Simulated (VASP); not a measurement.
A run of VASP 6.6.1:

File INCAR:

```
SYSTEM = Ni
  PREC = Accurate
  ENCUT = 600
  EDIFF = 1E-6
  ISMEAR = 1
  SIGMA = 0.3
  LREAL = .FALSE.
  LASPH = .TRUE.
  NELM = 200
  ALGO = Normal
  ISIF = 2
  LWAVE = .FALSE.
  LCHARG = .FALSE.
  ISPIN = 2
  MAGMOM = 2
  LORBIT = 11
  LMAXMIX = 4
  GGA = PE
  NBANDS = 15
  GGA_COMPAT = .FALSE.
```

Contents of KPOINTS:

```
regular mesh
0
G
  12 12 12
  0 0 0
```

Contents of POSCAR:

```
Ni
1.0
    0.0000000000      1.7719500000      1.7719500000
    1.7719500000      0.0000000000      1.7719500000
    1.7719500000      1.7719500000      0.0000000000
Ni
1
Direct
    0.0000000000      0.0000000000      0.0000000000
```

Potentials or basis: VASP PAW PBE potentials, release 64 (Ni).

The run is started by

```bash
$ cat potpaw_PBE.64/Ni/POTCAR > POTCAR
$ mpirun -np 1 vasp_std > vasp.out
```

Hardware: 1 thread of Intel Xeon 8481C, on a shared host.

Q: How long does it take, and how much memory?

A: Wall time 44 s on 1 thread of Intel Xeon 8481C (shared host), peak memory 0.14 GiB. Counts: scf iterations 13, k points 72.
